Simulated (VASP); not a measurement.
# Sb (P2_1/m) in VASP: notebook

Runs on Sb. Level: PBEsol. Tasks: single point.

Everything below comes from runs of VASP 6.6.1. Logs are shortened: lines on timing, memory, paths and dates and some standing lists are left out, and cuts for length are marked.

### 1 The cell of the first run

It takes space group P2_1/m (No. 11, monoclinic). Conventional cell: a = 3.184 Å, b = 4.433 Å, c = 4.492 Å, α = 90.00°, β = 90.51°, γ = 90.00°. Within 4.1 Å of Sb (site symmetry m) lie 6 Sb at 3.10 to 3.21 Å.

### 2 Single point, PBEsol

INCAR reads:

```
PREC = Accurate
ENCUT = 500
EDIFF = 1E-6
ISMEAR = 1
SIGMA = 0.1
LREAL = F
LASPH = T
NELM = 120
ALGO = Normal
ISIF = 2
LWAVE = F
LCHARG = F
GGA = PS
NBANDS = 12
GGA_COMPAT = F
```

KPOINTS reads:

```
regular mesh
0
Gamma
  7 5 5
```

POSCAR reads:

```
Sb
1.0
    3.1836411160      0.0000000000      0.0000000000
    0.0000000000      4.4327850985      0.0000000000
   -0.0396782330      0.0000000000      4.4922631929
Sb
2
Direct
    0.9886110000      0.7500000000      0.7588340000
    0.0113890000      0.2500000000      0.2411660000
```

Potentials or basis: VASP PAW PBE potentials, release 64 (Sb).

Command:

```sh
cat potpaw_PBE.64/Sb/POTCAR > POTCAR
mpirun -np 1 vasp_std > vasp.out
```

OUTCAR:

```text
PREC = Accurate
   ENCUT = 500
   EDIFF = 1E-6
   ISMEAR = 1
   LREAL = F
   LASPH = T
   NELM = 120
   ISIF = 2
   GGA = PS

 ion  position               nearest neighbor table
   1  0.989  0.750  0.759-   2 3.10   2 3.10   2 3.21   2 3.21
   2  0.011  0.250  0.241-   1 3.10   1 3.10   1 3.21   1 3.21

  LATTYP: Found a simple monoclinic cell.
 ALAT       =     3.1836411160
 B/A-ratio  =     1.3923633151
 C/A-ratio  =     1.4111007668
 COS(beta)  =    -0.0088322264

  Lattice vectors:

 A1 = (   3.1836411160,   0.0000000000,   0.0000000000)
 A2 = (   0.0000000000,   4.4327850985,   0.0000000000)
 A3 = (  -0.0396782330,   0.0000000000,   4.4922631929)

Analysis of symmetry for initial positions (statically):
=====================================================================
 Subroutine PRICEL returns:
 Original cell was already a primitive cell.

 Routine SETGRP: Setting up the symmetry group for a
 simple monoclinic supercell.

 Subroutine GETGRP returns: Found  4 space group operations
 (whereof  2 operations were pure point group operations)
 out of a pool of  4 trial point group operations.

The static configuration has the point symmetry S_2 .
 The point group associated with its full space group is C_2h.

Analysis of symmetry for dynamics (positions and initial velocities):
=====================================================================
 Subroutine PRICEL returns:
 Original cell was already a primitive cell.

 Routine SETGRP: Setting up the symmetry group for a
 simple monoclinic supercell.

 Subroutine GETGRP returns: Found  4 space group operations
 (whereof  2 operations were pure point group operations)
 out of a pool of  4 trial point group operations.

The dynamic configuration has the point symmetry S_2 .
 The point group associated with its full space group is C_2h.

 Subroutine INISYM returns: Found  4 space group operations
 (whereof  2 operations are pure point group operations),
 and found     1 'primitive' translations

----------------------------------------------------------------------------------------

                                     Primitive cell

  volume of cell :      63.3966

  direct lattice vectors                    reciprocal lattice vectors
     3.183641116  0.000000000  0.000000000     0.314105756  0.000000000  0.002774361
     0.000000000  4.432785099  0.000000000     0.000000000  0.225591807  0.000000000
    -0.039678233  0.000000000  4.492263193     0.000000000  0.000000000  0.222604945

  length of vectors
[... 93 lines left out ...]
   NELECT =      10.0000    total number of electrons
   NUPDOWN=      -1.0000    fix difference up-down
   EMIN   =  10.00;   EMAX   =-10.00  energy-range for DOS
   EFERMI =   0.00;   METHOD = LEGACY
   ISMEAR =     1;   SIGMA  =   0.10  broadening in eV -4-tet -1-fermi 0-gaus
   EFERMI_NEDOS =   21; number of points for ismear=-14 and -15
   IALGO  =     38    algorithm
   IMIX   =      4    mixing-type and parameters
     AMIX     =   0.40;   BMIX     =  1.00
     AMIX_MAG =   1.60;   BMIX_MAG =  1.00
  volume/ion in A,a.u.               =      31.70       213.91
  Fermi-wavevector in a.u.,A,eV,Ry     =   0.884544  1.671546 10.645448  0.782418
  Thomas-Fermi vector in A             =   2.005458
   LORBIT       =      0    0 simple, 1 ext, 2 COOP (PROOUT), +10 PAW based schemes
   GGA     = PS    functional components
   LHFCALC =     F    Hartree Fock is set to
   AEXX    =    0.0000 exact exchange contribution
   IVDW    =     0    specifies the selected vdW correction
   LEPSILON=     F    determine dielectric tensor
   LRPA    =     F    only Hartree local field effects (RPA)
 non-spin polarized calculation
 Methfessel and Paxton  Order N= 1 SIGMA  =   0.10
  energy-cutoff  :      500.00
  volume of cell :       63.40
 maximum number of plane-waves:      1631
   NGX = 11   NGY = 17   NGZ = 17

 number of electron      10.0000000 magnetization

 Free energy of the ion-electron system (eV)
  ---------------------------------------------------
  ext. energy  EPLUGINS =         0.00000000
  ---------------------------------------------------
  free energy    TOTEN  =        -8.98147113 eV

  energy without entropy =       -8.98079198  energy(sigma->0) =       -8.98124475

 E-fermi :   6.1347     XC(G=0):  -9.4961

 val. band max:        6.0797907842   @ k =  -0.2857   0.0000   0.4000
 cond. band min:       6.1582602056   @ k =   0.2857   0.2000   0.2000
 fundamental gap:      0.0784694214
 Fermi energy:         6.1347454740

 k-point     1 :       0.0000    0.0000    0.0000
  band No.  band energies     occupation
      1      -5.7085      2.00000
      2      -1.0872      2.00000
      3       2.9234      2.00000
      4       3.0472      2.00000
      5       8.4975      0.00000
      6       9.2084      0.00000
      7       9.4094      0.00000
      8       9.5562      0.00000
      9      12.6997      0.00000
     10      13.1967      0.00000
     11      13.2591      0.00000
     12      14.0480      0.00000
[... 331 lines left out ...]
 k-point    24 :      -0.4286    0.2000    0.2000
  band No.  band energies     occupation
      1      -3.2234      2.00000
      2      -0.1785      2.00000
      3       1.9557      2.00000
      4       3.7936      2.00000
      5       4.4417      2.00000
      6       7.0966     -0.00000
      7       7.4949     -0.00000
      8       9.9873      0.00000
      9      11.5686      0.00000
     10      12.7082      0.00000
     11      12.7640      0.00000
     12      13.3245      0.00000

 [... further k-points ...]

------------------------ aborting loop because EDIFF is reached ----------------------------------------

  FORCE on cell =-STRESS in cart. coord.  units (eV):
  Direction    XX          YY          ZZ          XY          YZ          ZX
  --------------------------------------------------------------------------------------
  -------------------------------------------------------------------------------------
  Total       -1.8351691     -1.8424481     -2.0514586      0.0000000      0.0000000      0.0071112
  in kB      -46.3789266    -46.5628838    -51.8450579      0.0000000      0.0000000      0.1797157
  external PRESSURE =     -48.2622894 kB  Pullay stress =       0.0000000 kB

 VOLUME and BASIS-vectors are now :
 -----------------------------------------------------------------------------
  energy-cutoff  :      500.00
  volume of cell :       63.40
      direct lattice vectors                 reciprocal lattice vectors
     3.183641116  0.000000000  0.000000000     0.314105756  0.000000000  0.002774361
     0.000000000  4.432785099  0.000000000     0.000000000  0.225591807  0.000000000
    -0.039678233  0.000000000  4.492263193     0.000000000  0.000000000  0.222604945

 POSITION                                       TOTAL-FORCE (eV/Angst)
 -----------------------------------------------------------------------------------
      3.11727      3.32459      3.40888         0.036113      0.000000     -0.000692
      0.02669      1.10820      1.08338        -0.036113      0.000000      0.000692
 -----------------------------------------------------------------------------------
    total drift:                               -0.000000      0.000000      0.000000

  FREE ENERGIE OF THE ION-ELECTRON SYSTEM (eV)
  ---------------------------------------------------
  free  energy   TOTEN  =        -8.9814711309 eV

  energy  without entropy=       -8.9807919834  energy(sigma->0) =       -8.98124475
```

Wall time 15 s (1 thread of Intel Xeon 8481C, shared host); peak memory 0.18 GiB.

Results:

* Free energy: -8.9815 eV
* Pressure: -4.8 GPa
* Largest force: 0.036 eV/Å
* Band gap on the k mesh: zero (bands 5 and 6 overlap by 6.35 eV)

Forces in eV/Å, atoms in the order of the input:
```
Sb   0.036  0.000 -0.001
Sb  -0.036  0.000  0.001
```

Caveat: the cell stands under tension; the PAW data sets were made with another functional, which shifts forces and pressure a little; spin-orbit coupling is left out, which moves the levels of the heavy elements.

### 3 Single point, PBEsol

This run uses another cell than the first one, of 28.11 Å³/atom.

INCAR reads:

```
SYSTEM = Sb
PREC = Accurate
ENCUT = 500
EDIFF = 1E-6
ISMEAR = 1
SIGMA = 0.1
LREAL = .FALSE.
LASPH = .TRUE.
NELM = 120
ALGO = Normal
ISIF = 2
LWAVE = .FALSE.
LCHARG = .TRUE.
GGA = PS
LELF = .TRUE.
LVHAR = .TRUE.
NBANDS = 12
GGA_COMPAT = .FALSE.
```

KPOINTS reads:

```
Automatic mesh
0
G
  7 5 5
  0 0 0
```

POSCAR reads:

```
Sb
1.0
    3.0586616250      0.0000000000      0.0000000000
    0.0000000000      4.2587682402      0.0000000000
   -0.0381205934      0.0000000000      4.3159114163
Sb
2
Direct
    0.9886110000      0.7500000000      0.7588340000
    0.0113890000      0.2500000000      0.2411660000
```

Potentials or basis: VASP PAW PBE potentials, release 64 (Sb).

Command:

```sh
cat potpaw_PBE.64/Sb/POTCAR > POTCAR
mpirun -np 1 vasp_std > vasp.out
```

OUTCAR:

```text
SYSTEM = Sb
   PREC = Accurate
   ENCUT = 500
   EDIFF = 1E-6
   ISMEAR = 1
   LREAL = .FALSE.
   LASPH = .TRUE.
   NELM = 120
   ISIF = 2
   GGA = PS

 ion  position               nearest neighbor table
   1  0.989  0.750  0.759-   2 2.98   2 2.98   2 3.09   2 3.09
   2  0.011  0.250  0.241-   1 2.98   1 2.98   1 3.09   1 3.09

  LATTYP: Found a simple monoclinic cell.
 ALAT       =     3.0586616250
 B/A-ratio  =     1.3923633152
 C/A-ratio  =     1.4111007668
 COS(beta)  =    -0.0088322263

  Lattice vectors:

 A1 = (   3.0586616250,   0.0000000000,   0.0000000000)
 A2 = (   0.0000000000,   4.2587682402,   0.0000000000)
 A3 = (  -0.0381205934,   0.0000000000,   4.3159114163)

Analysis of symmetry for initial positions (statically):
=====================================================================
 Subroutine PRICEL returns:
 Original cell was already a primitive cell.

 Routine SETGRP: Setting up the symmetry group for a
 simple monoclinic supercell.

 Subroutine GETGRP returns: Found  4 space group operations
 (whereof  2 operations were pure point group operations)
 out of a pool of  4 trial point group operations.

The static configuration has the point symmetry S_2 .
 The point group associated with its full space group is C_2h.

Analysis of symmetry for dynamics (positions and initial velocities):
=====================================================================
 Subroutine PRICEL returns:
 Original cell was already a primitive cell.

 Routine SETGRP: Setting up the symmetry group for a
 simple monoclinic supercell.

 Subroutine GETGRP returns: Found  4 space group operations
 (whereof  2 operations were pure point group operations)
 out of a pool of  4 trial point group operations.

The dynamic configuration has the point symmetry S_2 .
 The point group associated with its full space group is C_2h.

 Subroutine INISYM returns: Found  4 space group operations
 (whereof  2 operations are pure point group operations),
 and found     1 'primitive' translations
[... 122 lines left out ...]
   AEXX    =    0.0000 exact exchange contribution
   IVDW    =     0    specifies the selected vdW correction
   LEPSILON=     F    determine dielectric tensor
   LRPA    =     F    only Hartree local field effects (RPA)
 non-spin polarized calculation
 Methfessel and Paxton  Order N= 1 SIGMA  =   0.10
  energy-cutoff  :      500.00
  volume of cell :       56.22
 maximum number of plane-waves:      1447
   NGX = 11   NGY = 15   NGZ = 15

 number of electron      10.0000001 magnetization

 Free energy of the ion-electron system (eV)
  ---------------------------------------------------
  ext. energy  EPLUGINS =         0.00000000
  ---------------------------------------------------
  free energy    TOTEN  =        -9.07215960 eV

  energy without entropy =       -9.07046428  energy(sigma->0) =       -9.07159449

 E-fermi :   7.6332     XC(G=0):  -9.9991

 val. band max:        7.6314588158   @ k =   0.1429   0.0000   0.4000
 cond. band min:       7.6383475444   @ k =  -0.2857   0.2000   0.2000
 fundamental gap:      0.0068887285
 Fermi energy:         7.6331843966

 k-point     1 :       0.0000    0.0000    0.0000
  band No.  band energies     occupation
      1      -5.1225      2.00000
      2       0.4699      2.00000
      3       3.8983      2.00000
      4       4.0382      2.00000
      5       9.6079     -0.00000
      6      11.0004      0.00000
      7      11.2360      0.00000
      8      11.3561      0.00000
      9      14.6192      0.00000
     10      14.8445      0.00000
     11      15.5988      0.00000
     12      16.3261      0.00000
[... 331 lines left out ...]
 k-point    24 :      -0.4286    0.2000    0.2000
  band No.  band energies     occupation
      1      -2.1895      2.00000
      2       1.4694      2.00000
      3       2.7755      2.00000
      4       4.8998      2.00000
      5       5.6649      2.00000
      6       8.8901     -0.00000
      7       9.2618     -0.00000
      8      11.1928      0.00000
      9      13.7717      0.00000
     10      14.2658      0.00000
     11      14.2979      0.00000
     12      14.9220      0.00000

 [... further k-points ...]

------------------------ aborting loop because EDIFF is reached ----------------------------------------

  FORCE on cell =-STRESS in cart. coord.  units (eV):
  Direction    XX          YY          ZZ          XY          YZ          ZX
  --------------------------------------------------------------------------------------
  -------------------------------------------------------------------------------------
  Total        0.2069437      0.7443228      0.6597377      0.0000000      0.0000000      0.0402167
  in kB        5.8975942     21.2121133     18.8015603      0.0000000      0.0000000      1.1461172
  external PRESSURE =      15.3037560 kB  Pullay stress =       0.0000000 kB

 VOLUME and BASIS-vectors are now :
 -----------------------------------------------------------------------------
  energy-cutoff  :      500.00
  volume of cell :       56.22
      direct lattice vectors                 reciprocal lattice vectors
     3.058661625  0.000000000  0.000000000     0.326940382  0.000000000  0.002887724
     0.000000000  4.258768240  0.000000000     0.000000000  0.234809678  0.000000000
    -0.038120593  0.000000000  4.315911416     0.000000000  0.000000000  0.231700770

 POSITION                                       TOTAL-FORCE (eV/Angst)
 -----------------------------------------------------------------------------------
      2.99490      3.19408      3.27506         0.031285     -0.000000     -0.244466
      0.02564      1.06469      1.04085        -0.031285      0.000000      0.244466
 -----------------------------------------------------------------------------------
    total drift:                                0.000000      0.000000      0.000000

  FREE ENERGIE OF THE ION-ELECTRON SYSTEM (eV)
  ---------------------------------------------------
  free  energy   TOTEN  =        -9.0721595975 eV

  energy  without entropy=       -9.0704642808  energy(sigma->0) =       -9.07159449
```

Wall time 20 s (1 thread of AMD EPYC (Zen 3), shared host); peak memory 0.14 GiB.

What came out:

| Item | Value |
| --- | --- |
| Free energy | -9.0722 eV |
| Pressure | 1.5 GPa |
| Largest force | 0.246 eV/Å |
| Band gap on the k mesh | zero (bands 5 and 6 overlap by 7.23 eV) |

Forces on the atoms (eV/Å):
```
Sb   0.031  0.000 -0.244
Sb  -0.031  0.000  0.244
```

Stress tensor (GPa, compression positive):
```
0.59 0.00 0.11
0.00 2.12 0.00
0.11 0.00 1.88
```

Caveat: the PAW data sets were made with another functional, which shifts forces and pressure a little; spin-orbit coupling is left out, which moves the levels of the heavy elements.

The gap in the log of VASP goes by the Fermi energy; the results here count the filled bands.